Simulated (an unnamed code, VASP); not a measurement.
## One calculation of LiBr, two programs

Contents of INCAR:

```
SYSTEM = LiBr
ALGO = Normal ; EDIFF = 1E-6
ENCUT = 750 ; GGA = PE
GGA_COMPAT = .False. ; ISIF = 2
ISMEAR = 0 ; LASPH = .True.
LCHARG = .False. ; LREAL = .False.
LWAVE = .False. ; NBANDS = 12
NELM = 120 ; PREC = Accurate
SIGMA = 0.05
```

File KPOINTS:

```
k-points
0
Gamma
  8 8 8
  0 0 0
```

Contents of POSCAR:

```
LiBr
1.0
    0.0000000000      2.7506500000      2.7506500000
    2.7506500000      0.0000000000      2.7506500000
    2.7506500000      2.7506500000      0.0000000000
Br Li
1 1
Direct
    0.5000000000      0.5000000000      0.5000000000
    0.0000000000      0.0000000000      0.0000000000
```

input.yaml

```yaml
crystal:
  lattice:
    - [0.0, 2.75065, 2.75065]
    - [2.75065, 0.0, 2.75065]
    - [2.75065, 2.75065, 0.0]
  atoms:
    - { symbol: Br, position: [0.5, 0.5, 0.5] }
    - { symbol: Li, position: [0.0, 0.0, 0.0] }
kpoints:
  mp_grid: { grid: [8, 8, 8] }
scf:
  occupations: { method: gaussian, width: 0.05 }
hamiltonian:
  xc: pbe
  pseudopotentials: { kind: all_electron, lapw: { basis_error: 0.001 } }
output:
  forces: true
  stress: true
  eigenvalues: true
```

Alike in both runs: task single point; functional PBE; k mesh 8 × 8 × 8; occupations gaussian, width 0.05 eV; no spin polarisation.

|  | VASP | unnamed code |
| --- | --- | --- |
| version | VASP 6.6.1 | unnamed code |
| potentials or method | VASP PAW PBE potentials, release 64 (Br, Li_sv), cutoff 750 eV | all-electron LAPW, scalar-relativistic |

|  | VASP | unnamed code | unnamed code less VASP |
| --- | --- | --- | --- |
| gap on the k mesh at the Fermi level (eV) | 4.94 | 4.94 | -0.005 |
| least direct gap on the mesh (eV) | 4.94 | 4.94 | -0.005 |
| pressure (GPa) | 0.1 | 0.1 | +0.05 |

The unnamed code ran all-electron here, and VASP with PAW potentials.

Run times:

- unnamed code: 2.8 s of wall time on 1 thread of an Arm Neoverse V1, started by `dft run input.yaml --threads 1 --pin off --max-ram 3072MiB --backend cpu --events-out ev --progress --plain --runs-dir out`.

Each run was timed once on a shared host, so it is rough. A run may also have computed things that aren't shown. The unnamed code was a development build.
